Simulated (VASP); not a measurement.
Wanted: the native input for a VASP 6.6.1 run.

```
Task                   : single point
Functional             : PBE
Potentials or basis    : VASP PAW PBE potentials, release 64 (Zr_sv, In_d, Te)
Cutoff                 : 500 eV
k mesh                 : 3 × 3 × 3
Occupations            : gaussian, width 0.2 eV
Spin                   : no spin polarisation
Dipole correction      : no
Further INCAR settings : ALGO = Normal; EDIFF = 1e-06; NBANDS = 30
```

The structure of ZrInTe3 lies in POSCAR:

```
ZrInTe3
1.0
    5.5490083544      0.0000000000      0.0000000000
    0.0000000000      5.5490083544      0.0000000000
    0.0000000000      0.0000000000      5.5490083544
Zr In Te
1 1 3
Direct
    0.5000000000      0.5000000000      0.5000000000
    0.0000000000      0.0000000000      0.0000000000
    0.5000000000      0.0000000000      0.0000000000
    0.0000000000      0.5000000000      0.0000000000
    0.0000000000      0.0000000000      0.5000000000
```

The cell was generated, and may not be a known phase.

These files were run (other wordings do the same):

INCAR

```
PREC = Accurate
ENCUT = 500
EDIFF = 1E-6
ISMEAR = 0
SIGMA = 0.2
LREAL = F
LASPH = T
NELM = 120
ALGO = Normal
ISIF = 2
LWAVE = F
LCHARG = F
GGA = PE
NBANDS = 30
GGA_COMPAT = F
```

KPOINTS

```
Automatic mesh
0
Gamma
  3 3 3
```

Potentials or basis: VASP PAW PBE potentials, release 64 (Zr_sv, In_d, Te).

Run with:

```sh
$ cat potpaw_PBE.64/Zr_sv/POTCAR potpaw_PBE.64/In_d/POTCAR potpaw_PBE.64/Te/POTCAR > POTCAR
$ mpirun -np 1 vasp_std > vasp.out
```

Results of the run:

The pressure is 0.0 GPa and the band gap on the k mesh is zero (an odd number of electrons rules out a gap without spin polarisation).

Caveat: the k points lie up to 0.38 Å⁻¹ apart, too coarse for converged energies and pressures of a metal; spin-orbit coupling is left out, which moves the levels of the heavy elements; an odd number of electrons without spin polarisation forces a metal; a magnetic or distorted state may lie lower.

Run time: 43 s on 1 thread of Intel Xeon 8481C (shared host), peak memory 0.24 GiB.
